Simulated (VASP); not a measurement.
# NaCl (P6_3/mmc) in VASP: single point with PBE+D3(BJ)

Aim: the single point of NaCl with PBE+D3(BJ).

Program: VASP 6.6.1. These are calculated values, not measurements. Logs are shortened: lines on timing, memory, paths and dates and some standing lists are left out, and cuts for length are marked.

### 1 The cell of the first run

Symmetry: P6_3/mmc, No. 194, hexagonal system. The conventional cell has a = 4.484 Å, b = 4.484 Å, c = 7.837 Å, α = 90.00°, β = 90.00°, γ = 120.00°. Within 3.4 Å of Na (site symmetry -6m2) lie 3 Cl at 2.59 Å. Cl (site symmetry -6m2) has 3 Na at 2.59 Å within 3.4 Å.

### 2 Single point, PBE+D3(BJ)

INCAR reads:

```
ALGO = Normal
EDIFF = 1E-6
ENCUT = 520
GGA = PE
ISIF = 2
ISMEAR = 0
IVDW = 12
LASPH = True
LCHARG = False
LREAL = False
LWAVE = False
NBANDS = 38
NELM = 100
PREC = Accurate
SIGMA = 0.1
```

KPOINTS reads:

```
k-points
0
Gamma
  4 2 2
```

POSCAR reads:

```
NaCl
1.0
    4.4837456795      0.0000000000      0.0000000000
    0.0000000000      7.7660753252      0.0000000000
    0.0000000000      0.0000000000      7.8374723698
Na Cl
4 4
Direct
    0.5000000000      0.1666666667      0.7500000000
    1.0000000000      0.6666666667      0.7500000000
    1.0000000000      0.3333333333      0.2500000000
    0.5000000000      0.8333333333      0.2500000000
    1.0000000000      0.0000000000      0.7500000000
    0.5000000000      0.5000000000      0.7500000000
    0.5000000000      0.5000000000      0.2500000000
    0.0000000000      1.0000000000      0.2500000000
```

Potentials or basis: VASP PAW PBE potentials, release 64 (Na_pv, Cl).

Launch:

```bash
> cat potpaw_PBE.64/Na_pv/POTCAR potpaw_PBE.64/Cl/POTCAR > POTCAR
> mpirun -np 1 vasp_std > vasp.out
```

OUTCAR:

```text
EDIFF = 1E-6
   ENCUT = 520
   GGA = PE
   ISIF = 2
   ISMEAR = 0
   IVDW = 12
   LASPH = True
   LREAL = False
   NELM = 100
   PREC = Accurate
 IVDW          = 12

 ion  position               nearest neighbor table
   1  0.500  0.167  0.750-   6 2.59   5 2.59   5 2.59
   2  0.000  0.667  0.750-   5 2.59   6 2.59   6 2.59
   3  0.000  0.333  0.250-   8 2.59   7 2.59   7 2.59
   4  0.500  0.833  0.250-   7 2.59   8 2.59   8 2.59
   5  0.000  0.000  0.750-   2 2.59   1 2.59   1 2.59
   6  0.500  0.500  0.750-   1 2.59   2 2.59   2 2.59
   7  0.500  0.500  0.250-   4 2.59   3 2.59   3 2.59
   8  0.000  0.000  0.250-   3 2.59   4 2.59   4 2.59

  LATTYP: Found a simple orthorhombic cell.
 ALAT       =     4.4837456795
 B/A-ratio  =     1.7320508076
 C/A-ratio  =     1.7479743344

  Lattice vectors:

 A1 = (   4.4837456795,   0.0000000000,   0.0000000000)
 A2 = (   0.0000000000,   7.7660753252,   0.0000000000)
 A3 = (   0.0000000000,   0.0000000000,   7.8374723698)

Analysis of symmetry for initial positions (statically):
=====================================================================
 Subroutine PRICEL returns following result:

  LATTYP: Found a hexagonal cell.
 ALAT       =     4.4837456795
 C/A-ratio  =     1.7479743344

  Lattice vectors:

 A1 = (  -4.4837456795,  -0.0000000000,   0.0000000000)
 A2 = (   2.2418728397,  -3.8830376626,   0.0000000000)
 A3 = (   0.0000000000,   0.0000000000,   7.8374723698)

   2 primitive cells build up your supercell.

 Routine SETGRP: Setting up the symmetry group for a
 simple orthorhombic supercell.

 Subroutine GETGRP returns: Found  8 space group operations
 (whereof  4 operations were pure point group operations)
 out of a pool of  8 trial point group operations.

The static configuration has the point symmetry C_2h.
 The point group associated with its full space group is D_2h.

Analysis of symmetry for dynamics (positions and initial velocities):
=====================================================================
 Subroutine PRICEL returns following result:

  LATTYP: Found a hexagonal cell.
 ALAT       =     4.4837456795
 C/A-ratio  =     1.7479743344

  Lattice vectors:

 A1 = (  -4.4837456795,  -0.0000000000,   0.0000000000)
 A2 = (   2.2418728397,  -3.8830376626,   0.0000000000)
 A3 = (   0.0000000000,   0.0000000000,   7.8374723698)

   2 primitive cells build up your supercell.

 Routine SETGRP: Setting up the symmetry group for a
 simple orthorhombic supercell.

 Subroutine GETGRP returns: Found  8 space group operations
 (whereof  4 operations were pure point group operations)
 out of a pool of  8 trial point group operations.

The dynamic configuration has the point symmetry C_2h.
 The point group associated with its full space group is D_2h.

 Subroutine INISYM returns: Found  8 space group operations
 (whereof  4 operations are pure point group operations),
 and found     2 'primitive' translations

----------------------------------------------------------------------------------------

                                     Primitive cell

  volume of cell :     136.4547

  direct lattice vectors                    reciprocal lattice vectors
    -4.483745679 -0.000000000  0.000000000    -0.223027815 -0.128765169  0.000000000
     2.241872840 -3.883037663  0.000000000     0.000000000 -0.257530338  0.000000000
     0.000000000  0.000000000  7.837472370     0.000000000  0.000000000  0.127592156

  length of vectors
     4.483745679  4.483745680  7.837472370     0.257530338  0.257530338  0.127592156

  position of ions in fractional coordinates (direct lattice)
     0.333333333  0.666666667  0.750000000
     0.666666667  0.333333333  0.250000000
     0.000000000  0.000000000  0.750000000
     0.000000000  0.000000000  0.250000000

  ion indices of the primitive-cell ions
   primitive index   ion index
                 1           1
                 2           4
                 3           6
                 4           7

----------------------------------------------------------------------------------------

 KPOINTS: k-points

Automatic generation of k-mesh.
 Grid dimensions read from file:
 generate k-points for:    4    2    2

 Generating k-lattice:

  Cartesian coordinates                     Fractional coordinates (reciprocal lattice)
     0.055756954  0.000000000  0.000000000     0.250000000  0.000000000  0.000000000
     0.000000000  0.064382584  0.000000000     0.000000000  0.500000000  0.000000000
     0.000000000  0.000000000  0.063796078     0.000000000  0.000000000  0.500000000

  Length of vectors
     0.055756954  0.064382584  0.063796078

  Shift w.r.t. Gamma in fractional coordinates (k-lattice)
     0.000000000  0.000000000  0.000000000

 Subroutine IBZKPT returns following result:
 ===========================================

 Found     12 irreducible k-points:

 Following reciprocal coordinates:
            Coordinates               Weight
  0.000000  0.000000  0.000000      1.000000
  0.250000  0.000000  0.000000      2.000000
  0.500000  0.000000  0.000000      1.000000
  0.000000  0.500000  0.000000      1.000000
  0.250000  0.500000  0.000000      2.000000
  0.500000  0.500000  0.000000      1.000000
  0.000000  0.000000  0.500000      1.000000
  0.250000  0.000000  0.500000      2.000000
  0.500000  0.000000  0.500000      1.000000
  0.000000  0.500000  0.500000      1.000000
  0.250000  0.500000  0.500000      2.000000
  0.500000  0.500000  0.500000      1.000000
   k-points           NKPTS =     12   k-points in BZ     NKDIM =     12   number of bands    NBANDS=     38
   number of dos      NEDOS =    301   number of ions     NIONS =      8
   total plane-waves  NPLWV = 129600
   dimension x,y,z NGX =    36 NGY =   60 NGZ =   60
   dimension x,y,z NGXF=    72 NGYF=  120 NGZF=  120
   ions per type =               4   4
   NGX,Y,Z   is equivalent  to a cutoff of  13.35, 12.84, 12.73 a.u.
   NGXF,Y,Z  is equivalent  to a cutoff of  26.70, 25.69, 25.45 a.u.
 SYSTEM =  unknown system
   PREC   = accura    normal or accurate (medium, high low for compatibility)
   ISTART =      0    job   : 0-new  1-cont  2-samecut
   ICHARG =      2    charge: 1-file 2-atom 10-const
   ISPIN  =      1    spin polarized calculation?
   LNONCOLLINEAR =      F non collinear calculations
   LSORBIT =      F    spin-orbit coupling
   LASPH  =      T    aspherical Exc in radial PAW
   ENCUT  =  520.0 eV  38.22 Ry    6.18 a.u.   8.34 14.44 14.57*2*pi/ulx,y,z
   NELM   =    100;   NELMIN=  2; NELMDL= -5     # of ELM steps
   EDIFF  = 0.1E-05   stopping-criterion for ELM
   LREAL  =      F    real-space projection
   EDIFFG = 0.1E-04   stopping-criterion for IOM
   NSW    =      0    number of steps for IOM
   IBRION =     -1    ionic relax: 0-MD 1-quasi-New 2-CG
   NFREE  =      0    steps in history (QN), initial steepest desc. (CG)
   ISIF   =      2    stress and relaxation
   ISYM   =      2    0-nonsym 1-usesym 2-fastsym
   POTIM  = 0.5000    time-step for ionic-motion
   TEBEG  =    0.0;   TEEND  =   0.0 temperature during run
   PSTRESS=    0.0 pullay stress
   NELECT =      56.0000    total number of electrons
   NUPDOWN=      -1.0000    fix difference up-down
   EMIN   =  10.00;   EMAX   =-10.00  energy-range for DOS
   EFERMI =   0.00;   METHOD = LEGACY
   ISMEAR =     0;   SIGMA  =   0.10  broadening in eV -4-tet -1-fermi 0-gaus
   EFERMI_NEDOS =   21; number of points for ismear=-14 and -15
   IALGO  =     38    algorithm
   IMIX   =      4    mixing-type and parameters
     AMIX     =   0.40;   BMIX     =  1.00
     AMIX_MAG =   1.60;   BMIX_MAG =  1.00
  volume/ion in A,a.u.               =      34.11       230.21
  Fermi-wavevector in a.u.,A,eV,Ry     =   0.965602  1.824722 12.685888  0.932386
  Thomas-Fermi vector in A             =   2.095332
   LORBIT       =      0    0 simple, 1 ext, 2 COOP (PROOUT), +10 PAW based schemes
   GGA     = PE    functional components
   LHFCALC =     F    Hartree Fock is set to
   AEXX    =    0.0000 exact exchange contribution
   IVDW    =    12    specifies the selected vdW correction
   LEPSILON=     F    determine dielectric tensor
   LRPA    =     F    only Hartree local field effects (RPA)
 non-spin polarized calculation
 Gauss-broadening in eV      SIGMA  =   0.10
  energy-cutoff  :      520.00
  volume of cell :      272.91
 maximum number of plane-waves:      7372
 NGX is ok and might be reduce to    36

 number of electron      56.0000027 magnetization

 Free energy of the ion-electron system (eV)
  ---------------------------------------------------
  ext. energy  EPLUGINS =         0.00000000
  ---------------------------------------------------
  free energy    TOTEN  =       -25.46458655 eV

  energy without entropy =      -25.46458655  energy(sigma->0) =      -25.46458655

 E-fermi :  -1.7761     XC(G=0):  -6.2554

 val. band max:       -2.2684206266   @ k =   0.2500   0.0000   0.0000
 cond. band min:       1.6744135958   @ k =   0.0000   0.0000   0.0000
 fundamental gap:      3.9428342224
 Fermi energy:        -1.7760743121

 k-point     1 :       0.0000    0.0000    0.0000
  band No.  band energies     occupation
      1     -23.8501      2.00000
      2     -23.8488      2.00000
      3     -23.8481      2.00000
      4     -23.8479      2.00000
      5     -23.7883      2.00000
      6     -23.7878      2.00000
[... 30 lines left out ...]
     37       7.4597      0.00000
     38       7.4943      0.00000

 k-point     2 :       0.2500    0.0000    0.0000
  band No.  band energies     occupation
      1     -23.8497      2.00000
      2     -23.8485      2.00000
      3     -23.8482      2.00000
      4     -23.8479      2.00000
      5     -23.7880      2.00000
      6     -23.7873      2.00000
[... 30 lines left out ...]
     37       6.6111      0.00000
     38       7.0218      0.00000
[... 367 lines left out ...]
     37       7.2777      0.00000
     38       7.2777      0.00000

 k-point    12 :       0.5000    0.5000    0.5000
  band No.  band energies     occupation
      1     -23.8484      2.00000
      2     -23.8484      2.00000
      3     -23.8484      2.00000
      4     -23.8484      2.00000
      5     -23.7880      2.00000
      6     -23.7880      2.00000
[... 30 lines left out ...]
     37       8.0998      0.00000
     38       8.0998      0.00000

------------------------ aborting loop because EDIFF is reached ----------------------------------------

 Edisp (eV)   -1.06977

 E8    (eV) :    -0.4464

  FORCE on cell =-STRESS in cart. coord.  units (eV):
  Direction    XX          YY          ZZ          XY          YZ          ZX
  --------------------------------------------------------------------------------------
  -------------------------------------------------------------------------------------
  Total       0.03131     0.02943    -0.01687     0.00000    -0.00000     0.00000
  in kB       0.18381     0.17276    -0.09906     0.00000    -0.00000     0.00000
  external pressure =        0.09 kB  Pullay stress =        0.00 kB

 VOLUME and BASIS-vectors are now :
 -----------------------------------------------------------------------------
  energy-cutoff  :      520.00
  volume of cell :      272.91
      direct lattice vectors                 reciprocal lattice vectors
     4.483745680  0.000000000  0.000000000     0.223027815  0.000000000  0.000000000
     0.000000000  7.766075325  0.000000000     0.000000000  0.128765169  0.000000000
     0.000000000  0.000000000  7.837472370     0.000000000  0.000000000  0.127592156

 POSITION                                       TOTAL-FORCE (eV/Angst)
 -----------------------------------------------------------------------------------
      2.24187      1.29435      5.87810        -0.000000      0.000023     -0.000000
      0.00000      5.17738      5.87810         0.000000      0.000023     -0.000000
      0.00000      2.58869      1.95937        -0.000000     -0.000023      0.000000
      2.24187      6.47173      1.95937         0.000000     -0.000023      0.000000
      0.00000      0.00000      5.87810         0.000000      0.000041     -0.000000
      2.24187      3.88304      5.87810        -0.000000      0.000041     -0.000000
      2.24187      3.88304      1.95937         0.000000     -0.000041     -0.000000
      0.00000      0.00000      1.95937        -0.000000     -0.000041     -0.000000
 -----------------------------------------------------------------------------------
    total drift:                                0.000000      0.000000     -0.000000

  FREE ENERGIE OF THE ION-ELECTRON SYSTEM (eV)
  ---------------------------------------------------
  free  energy   TOTEN  =       -26.5343590724 eV

  energy  without entropy=      -26.5343590724  energy(sigma->0) =      -26.53435907
```

Wall time 68 s (1 thread of AMD EPYC 9R45 (Zen 5), shared host); peak memory 0.35 GiB.

Results:

* Free energy: -26.5344 eV
* Pressure: 0.0 GPa
* Band gap on the k mesh: 3.94 eV
* Dispersion energy per atom: -0.134 eV
